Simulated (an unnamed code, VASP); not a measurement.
## One calculation of Hf5AlN6, two programs

The input INCAR:

```
SYSTEM = Hf5AlN6
ALGO = Normal ; EDIFF = 1E-6
ENCUT = 600 ; GGA = PE
GGA_COMPAT = .False. ; ISIF = 2
ISMEAR = 0 ; LASPH = .True.
LCHARG = .False. ; LREAL = .False.
LWAVE = .False. ; NBANDS = 54
NELM = 120 ; PREC = Accurate
SIGMA = 0.1
```

The input KPOINTS:

```
k-points
0
Gamma
  6 6 2
  0 0 0
```

The input POSCAR:

```
Hf5AlN6
1.0
    3.4585857300      0.0000000000      0.0000000000
    0.0000000000      3.4585857300      0.0000000000
    0.0000000000      0.0000000000     14.6735365200
Hf Al N
5 1 6
Direct
    0.0000000000      0.0000000000      0.8333333300
    0.0000000000      0.0000000000      0.1666666700
    0.5000000000      0.5000000000      0.3333333300
    0.0000000000      0.0000000000      0.5000000000
    0.5000000000      0.5000000000      0.6666666700
    0.5000000000      0.5000000000      0.0000000000
    0.0000000000      0.0000000000      0.0000000000
    0.5000000000      0.5000000000      0.1666666700
    0.0000000000      0.0000000000      0.3333333300
    0.5000000000      0.5000000000      0.5000000000
    0.0000000000      0.0000000000      0.6666666700
    0.5000000000      0.5000000000      0.8333333300
```

Input for the unnamed code:

```yaml
crystal:
  lattice:
    - [3.45858573, 0.0, 0.0]
    - [0.0, 3.45858573, 0.0]
    - [0.0, 0.0, 14.67353652]
  atoms:
    - { symbol: Hf, position: [0.0, 0.0, 0.83333333] }
    - { symbol: Hf, position: [0.0, 0.0, 0.16666667] }
    - { symbol: Hf, position: [0.5, 0.5, 0.33333333] }
    - { symbol: Hf, position: [0.0, 0.0, 0.5] }
    - { symbol: Hf, position: [0.5, 0.5, 0.66666667] }
    - { symbol: Al, position: [0.5, 0.5, 0.0] }
    - { symbol: "N", position: [0.0, 0.0, 0.0] }
    - { symbol: "N", position: [0.5, 0.5, 0.16666667] }
    - { symbol: "N", position: [0.0, 0.0, 0.33333333] }
    - { symbol: "N", position: [0.5, 0.5, 0.5] }
    - { symbol: "N", position: [0.0, 0.0, 0.66666667] }
    - { symbol: "N", position: [0.5, 0.5, 0.83333333] }
basis:
  ecutwfc: 420
kpoints:
  mp_grid: { grid: [6, 6, 2] }
hamiltonian:
  xc: pbe
scf:
  occupations: { method: gaussian, width: 0.1 }
  lower_state_search: "off"
output:
  forces: true
  stress: true
  eigenvalues: true
```

Alike in both runs: task single point; functional PBE; k mesh 6 × 6 × 2; occupations gaussian, width 0.1 eV; no spin polarisation.

|  | VASP | unnamed code |
| --- | --- | --- |
| version | VASP 6.6.1 | unnamed code |
| potentials or method | VASP PAW PBE potentials, release 64 (Hf_pv, Al, N) | scalar-relativistic, plane waves, PAW |
| plane-wave cutoff (eV) | 600 | 420 |
| valence electrons in the cell | 83 | 163 |

The unnamed code gave:

| Item | Value |
| --- | --- |
| gap on the k mesh at the Fermi level (eV) | none |
| rms of the force components (eV/Å) | 0.112 |

Problem. Which values does VASP return?

Solution. gap on the k mesh at the Fermi level (eV): none; rms of the force components (eV/Å): 0.110.

Atom by atom the forces differ by 0.010 eV/Å (rms over components). A gap of «none» marks a metal or a gap that the smearing closes. VASP's potentials hold 83 valence electrons a cell and the unnamed code's 163, so a difference there can come from the potentials and not from the codes.

Neither program's run includes spin-orbit coupling.

Time and hardware:

- unnamed code: 40 s of wall time on 1 thread of an Intel Xeon at 2.5 GHz (Skylake/Cascade Lake), started by `dft run input.yaml --threads 1 --pin off --max-ram 2560MiB --backend cpu --events-out ev --progress --plain --runs-dir out`.

Each run was timed once on a host shared with other jobs, which can slow it. A time includes anything else that the run computed. The unnamed code was a development build. These times show the scale of the cost.
